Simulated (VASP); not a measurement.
Wanted: the native input for a VASP 6.6.1 run.

```yaml
Task: single point
Functional: PBE
Potentials_or_basis: VASP PAW PBE potentials, release 64 (Zr_sv, Al, N)
Cutoff: 600 eV
k_mesh: 6 × 6 × 2
Occupations: gaussian, width 0.1 eV
Spin: collinear spin
Starting_moments: "[1.0, 0.0, 0.0, 0.0, 0.0, 0.0, 0.0, 0.0] μB"
Dipole_correction: no
Further_INCAR_settings: ALGO = Normal; EDIFF = 1e-06; NBANDS = 34
```

The structure of ZrAl3N4 lies in POSCAR:

```
ZrAl3N4
1.0
    3.0262623218      0.0000000000      0.0000000000
    0.0000000000      3.0262623218      0.0000000000
    0.0000000000      0.0000000000      8.5117240389
Zr Al N
1 3 4
Direct
    0.0000000000      0.0000000000      0.0000000000
    0.5000000000      0.5000000000      0.2674040258
    0.0000000000      0.0000000000      0.5000000000
    0.5000000000      0.5000000000      0.7325959742
    0.0000000000      0.0000000000      0.2700194871
    0.5000000000      0.5000000000      0.5000000000
    0.0000000000      0.0000000000      0.7299805129
    0.5000000000      0.5000000000      0.0000000000
```

The input as run:

INCAR

```
SYSTEM = ZrAl3N4
PREC = Accurate
ENCUT = 600
EDIFF = 1E-6
ISMEAR = 0
SIGMA = 0.1
LREAL = .False.
LASPH = .True.
NELM = 200
ALGO = Normal
ISIF = 2
LWAVE = .False.
LCHARG = .True.
ISPIN = 2
MAGMOM = 1 0 0 0 0 0 0 0
LORBIT = 11
LMAXMIX = 4
GGA = PE
LELF = .True.
LVHAR = .True.
NBANDS = 34
GGA_COMPAT = .False.
```

KPOINTS

```
Automatic mesh
0
Gamma
  6 6 2
  0 0 0
```

Potentials or basis: VASP PAW PBE potentials, release 64 (Zr_sv, Al, N).

The run is started by

```sh
$ cat potpaw_PBE.64/Zr_sv/POTCAR potpaw_PBE.64/Al/POTCAR potpaw_PBE.64/N/POTCAR > POTCAR
$ mpirun -np 1 vasp_std > vasp.out
```

Results of the run:

```json
{
  "Pressure": "-0.1 GPa",
  "Largest force": "0.006 eV/Å",
  "Net moment": "0.00 μB per cell",
  "Valence electrons inside the program's atomic spheres": "Zr 10.10; Al 0.65, 0.69 (each value once); N 3.75, 3.79 (each value once)"
}
```

Caveat: the k points lie up to 0.37 Å⁻¹ apart.

Wall time 2.8 min on 1 thread of Oxide Virtual Turin-like Processor (shared host), peak memory 0.25 GiB.
